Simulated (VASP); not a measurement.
A run of VASP 6.6.1 is set up as follows.

INCAR

```
PREC = Accurate
ENCUT = 520
EDIFF = 1E-7
ISMEAR = 0
SIGMA = 0.1
LREAL = False
LASPH = True
NELM = 100
ALGO = Fast
ISIF = 2
LWAVE = False
LCHARG = False
GGA = PE
NBANDS = 32
```

File KPOINTS:

```
regular mesh
0
Gamma
  6 6 4
```

POSCAR

```
Si2Bi
1.0
    4.6954797500      0.0000000000      0.0000000000
   -2.3477398700      4.0664047400      0.0000000000
    0.0000000000      0.0000000000      6.3535289400
Si Bi
4 2
Direct
    0.0000000000      0.0000000000      0.0000000000
    0.0000000000      0.0000000000      0.5000000000
    0.6666666700      0.3333333300      0.2500000000
    0.3333333300      0.6666666700      0.7500000000
    0.6666666700      0.3333333300      0.7500000000
    0.3333333300      0.6666666700      0.2500000000
```

Potentials or basis: VASP PAW PBE potentials, release 64 (Si, Bi_d).

The run is started by

```sh
$ cat potpaw_PBE.64/Si/POTCAR potpaw_PBE.64/Bi_d/POTCAR > POTCAR
$ mpirun -np 1 vasp_std > vasp.out
```

(1) What does it give for the pressure?

(2) Predict the band gap on the k mesh.

## Answers

(1) 7.9 GPa.

(2) zero (bands 23 and 24 overlap by 3.51 eV).

Caveat: the stress differs along the axes, from -0 to 12 GPa; spin-orbit coupling is left out, which moves the levels of the heavy elements.

The PBE single point behind this (6 atoms in its input) took 3 min of wall time on one MPI rank of virtual AMD Turin. The host was shared with other jobs, which can slow a run.
